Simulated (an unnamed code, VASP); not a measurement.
**Ga2Ge2Se3: VASP beside the unnamed code**

```
Ga Ge Se
1.0
     7.60512    0.00000    0.00000
    -3.80256    6.58623    0.00000
     0.00000    0.00000    6.50000
Ga Ge Se
2 2 3
Direct
  0.00000 0.00000 0.74557
  0.00000 0.00000 0.25443
  0.33333 0.66667 0.50000
  0.66667 0.33333 0.50000
  0.69187 0.00000 0.50000
  0.00000 0.69187 0.50000
  0.30813 0.30813 0.50000
```

Alike in both runs: functional PBE; k mesh 3 × 3 × 2; occupations gaussian, width 0.15 eV; no spin polarisation.

The unnamed code relaxed the structure, and its values are those at the end. VASP's run is a single point on that final structure, the one shown.

|  | VASP | unnamed code |
| --- | --- | --- |
| version | VASP 6.6.1 | unnamed code |
| potentials or method | VASP PAW PBE potentials, release 64 (Ga_d, Ge_d, Se) | scalar-relativistic, plane waves, PAW |
| plane-wave cutoff (eV) | 520 | 420 |
| valence electrons in the cell | 72 | 102 |

VASP gave:

* gap on the k mesh at the Fermi level (eV): none
* pressure (GPa): -0.1
* rms of the force components (eV/Å): 0.023

Question: What did the unnamed code give for the same quantities?

Answer: gap on the k mesh at the Fermi level (eV): none; pressure (GPa): -0.1; rms of the force components (eV/Å): 0.021.

A gap of «none» marks a metal or a gap that the smearing closes. VASP's potentials hold 72 valence electrons a cell and the unnamed code's 102, so a difference there can come from the potentials and not from the codes.

The k mesh is coarse, so the values compare programs but aren't converged.

How long it took:

|  | VASP | unnamed code |
| --- | --- | --- |
| wall time | not given | 108 s |
| run on | 1 core | 1 thread |
| processor | AMD EPYC 9R45 (Zen 5) | Intel Xeon at 2.7 GHz |
| launch command | `mpirun -np 1 vasp_std > vasp.out` | `dft run input.yaml --threads 1 --pin off --max-ram 2560MiB --backend cpu --events-out ev --progress --plain --runs-dir out` |

Each time is that of a single run on a shared host, so it is rough. The unnamed code's time covers its whole relaxation, of 11 steps. The unnamed code was a development build. These times show the scale of the cost.
